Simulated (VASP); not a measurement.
HfB5C2:

```
CELL_PARAMETERS angstrom
3.99318 0.00000 0.00000
-1.99659 3.45820 0.00000
0.00000 0.00000 7.07026
ATOMIC_POSITIONS crystal
Hf 0.00000 0.00000 0.71372
B 0.33333 0.66667 0.11230
B 0.66667 0.33333 0.11230
B 0.50000 0.00000 0.92620
B 0.00000 0.50000 0.92620
B 0.50000 0.50000 0.92620
C 0.00000 0.00000 0.40435
C 0.00000 0.00000 0.13401
```

The cell was generated, and may not be a known phase.

* Program: VASP 6.6.1
* Task: relaxation of cell and atoms
* Functional: PBE
* Potentials or basis: VASP PAW PBE potentials, release 64 (Hf_pv, B, C)
* Cutoff: 600 eV
* k mesh: 5 × 5 × 3
* Occupations: gaussian, width 0.2 eV
* Spin: no spin polarisation

At the start: pressure -11.7 GPa; volume 12.20 Å³/atom.

Problem. Where does the relaxation end?

Solution. Over 28 steps the energy falls by 929.3 meV/atom and the volume is 9.92 Å³/atom (-18.7 %); space group P6mm (No. 183, to 0.1 Å) before and after.

Step by step:
```tsv
step	energy change (eV)	largest force (eV/Å)	pressure (GPa)	volume (Å³)
1	0.0000	6.9660	-11.68	97.63
2	-4.4298	4.8594	1.21	85.59
3	-4.4912	5.3672	8.38	83.56
4	-4.5438	2.3375	4.79	84.47
5	-5.5243	9.8544	-0.19	84.87
6	-5.5349	11.0030	-0.28	84.89
7	-5.7956	9.4664	-2.36	84.97
8	-6.3693	5.1414	-7.22	85.12
9	-6.4948	2.8088	-10.80	85.06
10	-6.5907	1.7522	-10.27	85.14
11	-6.5908	1.7675	-10.16	85.14
12	-6.6647	1.7329	-9.71	84.66
13	-6.8623	1.6140	-8.14	83.23
14	-7.1401	1.3036	-4.21	80.42
15	-7.1388	2.4169	7.39	74.96
16	-7.2407	1.5267	0.68	77.76
17	-7.3122	0.8080	2.77	77.37
18	-7.3305	1.2718	4.64	77.07
19	-7.3859	0.7042	3.73	77.46
20	-7.4128	0.2374	2.78	78.00
21	-7.4236	0.3231	1.35	78.56
22	-7.4282	0.4385	-0.50	79.31
23	-7.4282	0.4289	-0.35	79.25
24	-7.4300	0.3787	-0.09	79.31
25	-7.4300	0.3465	-0.11	79.31
26	-7.4321	0.2266	-0.09	79.32
27	-7.4338	0.1413	0.00	79.36
28	-7.4343	0.0685	0.01	79.36
```

Final structure:
```xyz
8
Lattice="3.4083 0.0000 0.0000 -1.7042 2.9517 0.0000 0.0000 0.0000 7.8887" Properties=species:S:1:pos:R:3 pbc="T T T"
Hf    0.0000    0.0000    5.3315
B     0.0000    1.9678    0.8163
B     1.7042    0.9839    0.8163
B     1.7042    0.0000    7.1675
B    -0.8521    1.4759    7.1675
B     0.8521    1.4759    7.1675
C     0.0000    0.0000    3.2003
C     0.0000    0.0000    1.9017
```

Caveat: the k points lie up to 0.43 Å⁻¹ apart in the final cell, too coarse for converged energies and pressures of a metal; the volume moved by over 15 % at a fixed basis, so the end points are rough; an odd number of electrons without spin polarisation forces a metal; a magnetic or distorted state may lie lower; the relaxation stopped at a loose force limit of 0.08 eV/Å, so its end isn't a converged minimum.

Timing: the PBE cell relaxation behind this (8 atoms in its input) took 9.3 min of wall time on one MPI rank of Intel Xeon (Emerald Rapids). Launch command: `mpirun -np 1 vasp_std > vasp.out`. The host was shared, so the time is rough.
